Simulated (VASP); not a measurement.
# Sc2SnSe5 (P-3m1) in VASP: a series of runs

Sc2SnSe5 is run at these levels: PBE; tasks: single point.

All numbers are computed with VASP 6.6.1; they aren't measurements. Logs are shortened: lines on timing, memory, paths and dates and some standing lists are left out, and cuts for length are marked.

## Step 1: The cell of the first run

The structure is trigonal, space group P-3m1 (No. 164). The conventional cell has a = 3.877 Å, b = 3.877 Å, c = 17.456 Å, α = 90.00°, β = 90.00°, γ = 120.00°. Within 3.4 Å of Sc (site symmetry 3m) lie 6 Se at 2.61 to 2.86 Å. Within 3.6 Å of Sn (site symmetry -3m) lie 6 Se at 2.75 Å. Within 3.6 Å of Se (site symmetry 3m) lie 3 Sn at 2.75 Å. Within 3.4 Å of Se (site symmetry 3m) lie 3 Sc at 2.61 Å. Se (site symmetry -3m) has 6 Sc at 2.86 Å and 12 Se at 3.85 to 3.88 Å within 3.9 Å.

## Step 2: Single point, PBE

INCAR

```
SYSTEM = Sc2SnSe5
PREC     = Accurate       ! precision mode
ENCUT    = 520            ! plane-wave cutoff, eV
EDIFF    = 1E-6           ! SCF threshold, eV
ISMEAR   = 0              ! smearing method
SIGMA    = 0.02           ! smearing width, eV
LREAL    = .False.        ! projectors in reciprocal space
LASPH    = .True.         ! aspherical terms in the spheres
NELM     = 80             ! most SCF steps
ALGO     = Normal         ! electronic algorithm
ISIF     = 2              ! what is computed and relaxed
LWAVE    = .False.        ! write WAVECAR
LCHARG   = .False.        ! write CHGCAR
GGA      = PE             ! functional
NBANDS   = 43             ! bands
```

KPOINTS

```
Automatic mesh
0
Gamma
  12 12 2
  0 0 0
```

POSCAR

```
Sc2SnSe5
1.0
    3.8767641881      0.0000000000      0.0000000000
   -1.9383820940      3.3573762714      0.0000000000
    0.0000000000      0.0000000000     17.4560907905
Sc Sn Se
2 1 5
Direct
    0.6666666667      0.3333333333      0.3976618048
    0.3333333333      0.6666666667      0.6023381952
    0.0000000000      0.0000000000      0.0000000000
    0.6666666667      0.3333333333      0.0912584121
    0.3333333333      0.6666666667      0.9087415879
    0.3333333333      0.6666666667      0.3204107485
    0.6666666667      0.3333333333      0.6795892515
    0.0000000000      0.0000000000      0.5000000000
```

Potentials or basis: VASP PAW PBE potentials, release 64 (Sc_sv, Sn_d, Se).

Launch:

```bash
$ cat potpaw_PBE.64/Sc_sv/POTCAR potpaw_PBE.64/Sn_d/POTCAR potpaw_PBE.64/Se/POTCAR > POTCAR
$ mpirun -np 1 vasp_std > vasp.out
```

OUTCAR:

```text
SYSTEM = Sc2SnSe5
   PREC = Accurate
   ENCUT = 520
   EDIFF = 1E-6
   ISMEAR = 0
   LREAL = .False.
   LASPH = .True.
   NELM = 80
   ISIF = 2
   GGA = PE

 ion  position               nearest neighbor table
   1  0.667  0.333  0.398-   6 2.61   6 2.61   6 2.61   8 2.86   8 2.86   8 2.86
   2  0.333  0.667  0.602-   7 2.61   7 2.61   7 2.61   8 2.86   8 2.86   8 2.86
   3  0.000  0.000  0.000-   4 2.75   5 2.75   5 2.75   4 2.75   4 2.75   5 2.75
   4  0.667  0.333  0.091-   3 2.75   3 2.75   3 2.75
   5  0.333  0.667  0.909-   3 2.75   3 2.75   3 2.75
   6  0.333  0.667  0.320-   1 2.61   1 2.61   1 2.61
   7  0.667  0.333  0.680-   2 2.61   2 2.61   2 2.61
   8  0.000  0.000  0.500-   1 2.86   2 2.86   2 2.86   1 2.86   1 2.86   2 2.86

  LATTYP: Found a hexagonal cell.
 ALAT       =     3.8767641881
 C/A-ratio  =     4.5027476379

  Lattice vectors:

 A1 = (   3.8767641881,   0.0000000000,   0.0000000000)
 A2 = (  -1.9383820940,   3.3573762714,   0.0000000000)
 A3 = (   0.0000000000,   0.0000000000,  17.4560907905)

Analysis of symmetry for initial positions (statically):
=====================================================================
 Subroutine PRICEL returns:
 Original cell was already a primitive cell.

 Routine SETGRP: Setting up the symmetry group for a
 hexagonal supercell.

 Subroutine GETGRP returns: Found 12 space group operations
 (whereof 12 operations were pure point group operations)
 out of a pool of 24 trial point group operations.

The static configuration has the point symmetry D_3d.

Analysis of symmetry for dynamics (positions and initial velocities):
=====================================================================
 Subroutine PRICEL returns:
 Original cell was already a primitive cell.

 Routine SETGRP: Setting up the symmetry group for a
 hexagonal supercell.

 Subroutine GETGRP returns: Found 12 space group operations
 (whereof 12 operations were pure point group operations)
 out of a pool of 24 trial point group operations.

The dynamic configuration has the point symmetry D_3d.

 Subroutine INISYM returns: Found 12 space group operations
 (whereof 12 operations are pure point group operations),
 and found     1 'primitive' translations

----------------------------------------------------------------------------------------

                                     Primitive cell

  volume of cell :     227.2042

  direct lattice vectors                    reciprocal lattice vectors
     3.876764188  0.000000000  0.000000000     0.257947079  0.148925816  0.000000000
    -1.938382094  3.357376271  0.000000000     0.000000000  0.297851632  0.000000000
     0.000000000  0.000000000 17.456090790     0.000000000  0.000000000  0.057286595

  length of vectors
     3.876764188  3.876764188 17.456090790     0.297851632  0.297851632  0.057286595

  position of ions in fractional coordinates (direct lattice)
     0.666666667  0.333333333  0.397661805
     0.333333333  0.666666667  0.602338195
     0.000000000  0.000000000  0.000000000
     0.666666667  0.333333333  0.091258412
     0.333333333  0.666666667  0.908741588
     0.333333333  0.666666667  0.320410749
     0.666666667  0.333333333  0.679589251
     0.000000000  0.000000000  0.500000000

  ion indices of the primitive-cell ions
   primitive index   ion index
                 1           1
                 2           2
                 3           3
                 4           4
                 5           5
                 6           6
                 7           7
                 8           8

----------------------------------------------------------------------------------------

 KPOINTS: Automatic mesh

Automatic generation of k-mesh.
 Grid dimensions read from file:
 generate k-points for:   12   12    2

 Generating k-lattice:

  Cartesian coordinates                     Fractional coordinates (reciprocal lattice)
     0.021495590  0.012410485  0.000000000     0.083333333  0.000000000  0.000000000
[... 48 lines left out ...]
  energy-cutoff  :      520.00
  volume of cell :      227.20
 maximum number of plane-waves:      6146
 NGX is ok and might be reduce to    30

 number of electron      66.0000002 magnetization

 Free energy of the ion-electron system (eV)
  ---------------------------------------------------
  ext. energy  EPLUGINS =         0.00000000
  ---------------------------------------------------
  free energy    TOTEN  =       -43.16004362 eV

  energy without entropy =      -43.16004361  energy(sigma->0) =      -43.16004362

 E-fermi :   2.2743     XC(G=0):  -8.6648

 val. band max:        2.1880750023   @ k =   0.1667  -0.0000   0.0000
 cond. band min:       2.9789580513   @ k =   0.5000  -0.0000   0.0000
 fundamental gap:      0.7908830490
 Fermi energy:         2.2742520807

 k-point     1 :       0.0000    0.0000    0.0000
  band No.  band energies     occupation
      1     -47.3629      2.00000
      2     -47.3619      2.00000
      3     -26.0320      2.00000
      4     -26.0110      2.00000
      5     -25.9397      2.00000
      6     -25.9397      2.00000
[... 35 lines left out ...]
     42       5.7766      0.00000
     43       5.7767      0.00000

 k-point     2 :       0.0833   -0.0000    0.0000
  band No.  band energies     occupation
      1     -47.3626      2.00000
      2     -47.3616      2.00000
      3     -26.0306      2.00000
      4     -26.0104      2.00000
      5     -25.9445      2.00000
      6     -25.9434      2.00000
[... 35 lines left out ...]
     42       5.7592      0.00000
     43       5.7847      0.00000

 k-point     3 :       0.1667   -0.0000    0.0000
  band No.  band energies     occupation
      1     -47.3617      2.00000
      2     -47.3608      2.00000
      3     -26.0268      2.00000
      4     -26.0090      2.00000
      5     -25.9576      2.00000
      6     -25.9559      2.00000
[... 919 lines left out ...]
      6     -25.9727      2.00000
[... 35 lines left out ...]
     42       5.7571      0.00000
     43       5.8342      0.00000

 k-point    24 :       0.3333   -0.0000    0.5000
  band No.  band energies     occupation
      1     -47.3591      2.00000
      2     -47.3585      2.00000
      3     -26.0159      2.00000
      4     -26.0081      2.00000
      5     -25.9918      2.00000
      6     -25.9887      2.00000
[... 35 lines left out ...]
     42       5.7206      0.00000
     43       6.1680      0.00000

 [... further k-points ...]

------------------------ aborting loop because EDIFF is reached ----------------------------------------

  FORCE on cell =-STRESS in cart. coord.  units (eV):
  Direction    XX          YY          ZZ          XY          YZ          ZX
  --------------------------------------------------------------------------------------
  -------------------------------------------------------------------------------------
  Total        0.1691267      0.1691267      0.1531069      0.0000000      0.0000000      0.0000000
  in kB        1.1926316      1.1926316      1.0796646      0.0000000      0.0000000      0.0000000
  external PRESSURE =       1.1549759 kB  Pullay stress =       0.0000000 kB

 VOLUME and BASIS-vectors are now :
 -----------------------------------------------------------------------------
  energy-cutoff  :      520.00
  volume of cell :      227.20
      direct lattice vectors                 reciprocal lattice vectors
     3.876764188  0.000000000  0.000000000     0.257947079  0.148925816  0.000000000
    -1.938382094  3.357376271  0.000000000     0.000000000  0.297851632  0.000000000
     0.000000000  0.000000000 17.456090790     0.000000000  0.000000000  0.057286595

 POSITION                                       TOTAL-FORCE (eV/Angst)
 -----------------------------------------------------------------------------------
      1.93838      1.11913      6.94162        -0.000000     -0.000000      0.013313
     -0.00000      2.23825     10.51447        -0.000000      0.000000     -0.013313
      0.00000      0.00000      0.00000         0.000000      0.000000      0.000000
      1.93838      1.11913      1.59302         0.000000      0.000000      0.012452
     -0.00000      2.23825     15.86308         0.000000     -0.000000     -0.012452
     -0.00000      2.23825      5.59312         0.000000      0.000000     -0.030539
      1.93838      1.11913     11.86297        -0.000000      0.000000      0.030539
      0.00000      0.00000      8.72805         0.000000      0.000000      0.000000
 -----------------------------------------------------------------------------------
    total drift:                               -0.000000      0.000000      0.000000

  FREE ENERGIE OF THE ION-ELECTRON SYSTEM (eV)
  ---------------------------------------------------
  free  energy   TOTEN  =       -43.1600436150 eV

  energy  without entropy=      -43.1600436150  energy(sigma->0) =      -43.16004362
```

Wall time 6.2 min (1 thread of Intel Xeon 6975P-C (Granite Rapids), shared host); peak memory 0.56 GiB.

Results:

| Quantity | Value |
| --- | --- |
| Free energy | -43.1600 eV |
| Pressure | 0.1 GPa |
| Largest force | 0.031 eV/Å |
| Band gap on the k mesh | 0.79 eV (least direct gap 1.09 eV) |

Forces on the atoms (eV/Å):
```
Sc   0.000  0.000  0.013
Sc   0.000  0.000 -0.013
Sn   0.000  0.000  0.000
Se   0.000  0.000  0.012
Se   0.000  0.000 -0.012
Se   0.000  0.000 -0.031
Se   0.000  0.000  0.031
Se   0.000  0.000  0.000
```

Caveat: semilocal functionals underestimate gaps, and a narrow one can read as zero; spin-orbit coupling is left out, which moves the levels of the heavy elements; this functional lacks dispersion, which binds layers or chains, so the pressure and a relaxed spacing across them are unreliable. A k mesh can miss the band edges.

## Step 3: Single point, PBE

INCAR

```
  PREC = Accurate
  ENCUT = 520
  EDIFF = 1E-6
  ISMEAR = 0
  SIGMA = 0.02
  LREAL = F
  LASPH = T
  NELM = 80
  ALGO = Normal
  ISIF = 2
  LWAVE = F
  LCHARG = F
  GGA = PE
  NBANDS = 43
```

KPOINTS

```
regular mesh
0
Gamma
  12 12 2
```

POSCAR is that of step 2.

Potentials or basis: VASP PAW PBE potentials, release 64 (Sc_sv, Sn_d, Se).

Launch:

```bash
$ cat potpaw_PBE.64/Sc_sv/POTCAR potpaw_PBE.64/Sn_d/POTCAR potpaw_PBE.64/Se/POTCAR > POTCAR
$ mpirun -np 1 vasp_std > vasp.out
```

It took 6.6 min on 1 thread of Intel Xeon 6975P-C (Granite Rapids), shared host; peak memory 0.56 GiB.

Results (log left out):

```yaml
Free_energy: -43.1600 eV
Pressure: 0.1 GPa
Largest_force: 0.031 eV/Å
Band_gap_on_the_k_mesh: 0.79 eV (least direct gap 1.09 eV)
```

Forces on the atoms (eV/Å):
```
Sc   0.000  0.000  0.013
Sc   0.000  0.000 -0.013
Sn   0.000  0.000  0.000
Se   0.000  0.000  0.012
Se   0.000  0.000 -0.012
Se   0.000  0.000 -0.031
Se   0.000  0.000  0.031
Se   0.000  0.000  0.000
```

Levels at points of the mesh, in eV from the valence-band top:
| k point | band 30 | band 31 | band 32 | band 33 | band 34 | band 35 | band 36 | band 37 |
| --- | --- | --- | --- | --- | --- | --- | --- | --- |
| (0.00, 0.00, 0.00) | -0.19 | -0.19 | -0.08 | -0.08 | 1.48 | 1.71 | 1.71 | 2.00 |
| (0.50, 0.00, 0.00) | -1.18 | -1.17 | -0.63 | -0.30 | 0.79 | 1.24 | 1.94 | 2.74 |
| (0.00, 0.00, 0.50) | -0.19 | -0.19 | -0.08 | -0.08 | 1.54 | 1.71 | 1.71 | 1.96 |
| (0.50, 0.00, 0.50) | -1.21 | -1.17 | -0.63 | -0.30 | 0.81 | 1.22 | 1.95 | 2.74 |

Caveat: semilocal functionals underestimate gaps, and a narrow one can read as zero; spin-orbit coupling is left out, which moves the levels of the heavy elements; this functional lacks dispersion, which binds layers or chains, so the pressure and a relaxed spacing across them are unreliable. A k mesh can miss the band edges.

## Step 4: Single point, PBE

This run uses another cell than the first one, of 27.99 Å³/atom.

INCAR

```
SYSTEM = Sc2SnSe5
PREC     = Accurate       ! precision mode
ENCUT    = 520            ! plane-wave cutoff, eV
EDIFF    = 1E-6           ! SCF threshold, eV
ISMEAR   = 0              ! smearing method
SIGMA    = 0.15           ! smearing width, eV
LREAL    = .FALSE.        ! projectors in reciprocal space
LASPH    = .TRUE.         ! aspherical terms in the spheres
NELM     = 100            ! most SCF steps
ALGO     = Normal         ! electronic algorithm
ISIF     = 2              ! what is computed and relaxed
LWAVE    = .FALSE.        ! write WAVECAR
LCHARG   = .FALSE.        ! write CHGCAR
GGA      = PE             ! functional
NBANDS   = 43             ! bands
```

KPOINTS

```
Automatic mesh
0
G
  4 4 1
  0 0 0
```

POSCAR

```
Sc2SnSe5
1.0
    3.8932736556      0.0000000000      0.0000000000
   -1.9466368278      3.3716738897      0.0000000000
    0.0000000000      0.0000000000     17.0582744323
Sc Sn Se
2 1 5
Direct
    0.6666666667      0.3333333333      0.3957185681
    0.3333333333      0.6666666667      0.6042814319
    0.0000000000      0.0000000000      0.0000000000
    0.6666666667      0.3333333333      0.0928351645
    0.3333333333      0.6666666667      0.9071648355
    0.3333333333      0.6666666667      0.3174561443
    0.6666666667      0.3333333333      0.6825438557
    0.0000000000      0.0000000000      0.5000000000
```

Launch:

```bash
$ cat potpaw_PBE.64/Sc_sv/POTCAR potpaw_PBE.64/Sn_d/POTCAR potpaw_PBE.64/Se/POTCAR > POTCAR
$ mpirun -np 1 vasp_std > vasp.out
```

Wall time 71 s (1 thread of Intel Xeon 8481C, shared host); peak memory 0.35 GiB.

It converged, with:

| Item | Value |
| --- | --- |
| Free energy | -43.0276 eV |
| Pressure | 0.2 GPa |
| Largest force | 0.031 eV/Å |
| Band gap on the k mesh | 0.88 eV (least direct gap 1.09 eV) |

Forces on the atoms (eV/Å):
```
Sc   0.000  0.000  0.012
Sc   0.000  0.000 -0.012
Sn   0.000  0.000  0.000
Se   0.000  0.000  0.008
Se   0.000  0.000 -0.008
Se   0.000  0.000 -0.031
Se   0.000  0.000  0.031
Se   0.000  0.000  0.000
```

Levels at points of the mesh, in eV from the valence-band top:
| k point | band 31 | band 32 | band 33 | band 34 | band 35 | band 36 |
| --- | --- | --- | --- | --- | --- | --- |
| (0.00, 0.00, 0.00) | -0.13 | -0.02 | -0.02 | 1.53 | 1.77 | 1.77 |
| (0.50, 0.00, 0.00) | -1.07 | -0.51 | -0.21 | 0.88 | 1.35 | 2.04 |

Caveat: the k points lie up to 0.47 Å⁻¹ apart; spin-orbit coupling is left out, which moves the levels of the heavy elements; this functional lacks dispersion, which binds layers or chains, so the pressure and a relaxed spacing across them are unreliable. A k mesh can miss the band edges.

## Step 5: Single point, PBE

This run uses another cell than the first one, of 36.83 Å³/atom.

INCAR

```
PREC     = Accurate       # precision mode
ENCUT    = 520            # plane-wave cutoff, eV
EDIFF    = 1E-7           # SCF threshold, eV
ISMEAR   = 0              # smearing method
SIGMA    = 0.15           # smearing width, eV
LREAL    = F              # projectors in reciprocal space
LASPH    = T              # aspherical terms in the spheres
NELM     = 100            # most SCF steps
ALGO     = Normal         # electronic algorithm
ISIF     = 2              # what is computed and relaxed
LWAVE    = F              # write WAVECAR
LCHARG   = F              # write CHGCAR
GGA      = PE             # functional
NBANDS   = 43             # bands
```

KPOINTS

```
regular mesh
0
Gamma
  3 3 2
```

POSCAR

```
Sc2SnSe5
1.0
    5.5942649061     -0.0000000028      0.0000000000
   -2.7971324506      4.8447755256      0.0000000000
    0.0000000000      0.0000000000     10.8699341941
Sc Sn Se
2 1 5
Direct
    0.3333333333      0.6666666667      0.6771640631
    0.6666666667      0.3333333333      0.3228359369
    0.0000000000      0.0000000000      0.0000000000
    0.5000000000      0.0000000000      0.5000000000
    0.0000000000      0.5000000000      0.5000000000
    0.5000000000      0.5000000000      0.5000000000
    0.0000000000      0.0000000000      0.2526200528
    0.0000000000      0.0000000000      0.7473799472
```

Launch:

```bash
$ cat potpaw_PBE.64/Sc_sv/POTCAR potpaw_PBE.64/Sn_d/POTCAR potpaw_PBE.64/Se/POTCAR > POTCAR
$ mpirun -np 1 vasp_std > vasp.out
```

It took 66 s on 1 thread of Intel Xeon 8481C, shared host; peak memory 0.42 GiB.

Results (log left out):

| Item | Value |
| --- | --- |
| Free energy | -36.0325 eV |
| Pressure | 0.1 GPa |
| Largest force | 0.108 eV/Å |
| Band gap on the k mesh | zero (bands 33 and 34 overlap by 0.91 eV) |

Forces in eV/Å, atoms in the order of the input:
```
Sc   0.000  0.000  0.108
Sc   0.000  0.000 -0.108
Sn   0.000  0.000  0.000
Se   0.000  0.000  0.000
Se   0.000  0.000  0.000
Se   0.000  0.000  0.000
Se   0.000  0.000  0.016
Se   0.000  0.000 -0.016
```

Stress tensor (GPa, compression positive):
```
-0.02  0.00  0.00
 0.00 -0.02  0.00
 0.00  0.00  0.43
```

Levels at points of the mesh, in eV from the Fermi level:
| k point | band 29 | band 30 | band 31 | band 32 | band 33 | band 34 | band 35 | band 36 | band 37 | band 38 |
| --- | --- | --- | --- | --- | --- | --- | --- | --- | --- | --- |
| (0.00, 0.00, 0.00) | -1.84 | -1.84 | -0.88 | 0.89 | 0.89 | 0.93 | 1.04 | 1.05 | 1.05 | 1.70 |
| (0.00, 0.00, 0.50) | -1.62 | -1.62 | -0.25 | 0.61 | 0.61 | 0.69 | 1.26 | 1.26 | 1.33 | 1.39 |

Caveat: the k points lie up to 0.43 Å⁻¹ apart, too coarse for converged energies and pressures of a metal; spin-orbit coupling is left out, which moves the levels of the heavy elements.

## Step 6: Summary

```csv
cell,k mesh,smearing,gap on the mesh (eV),pressure (GPa),largest force (eV/Å)
"a = 3.877, b = 3.877, c = 17.456 Å, angles 90.0, 90.0, 120.0°, 8 atoms, atomic positions A",12 × 12 × 2,gaussian 0.02 eV,0.79,0.1,0.03
"a = 3.893, b = 3.893, c = 17.058 Å, angles 90.0, 90.0, 120.0°, 8 atoms, atomic positions B",4 × 4 × 1,gaussian 0.15 eV,0.88,0.2,0.03
"a = 5.594, b = 5.594, c = 10.870 Å, angles 90.0, 90.0, 120.0°, 8 atoms, atomic positions C",3 × 3 × 2,gaussian 0.15 eV,none,0.1,0.11
```

Alike in all rows: task single point; level PBE; potentials or basis VASP PAW PBE potentials, release 64 (Sc_sv, Sn_d, Se); no spin polarisation; cutoff (eV) 520.

Caveats: some runs use coarse meshes; spin-orbit coupling is left out, which moves the levels of the heavy elements; this functional lacks dispersion, which binds layers or chains, so the pressure and a relaxed spacing across them are unreliable (at least some runs); semilocal functionals underestimate gaps, and a narrow one can read as zero (at least some runs).

Total energies depend on the potentials used, so only differences within one code and one set of settings carry meaning.

The gap in the log of VASP goes by the Fermi energy; the results here count the filled bands.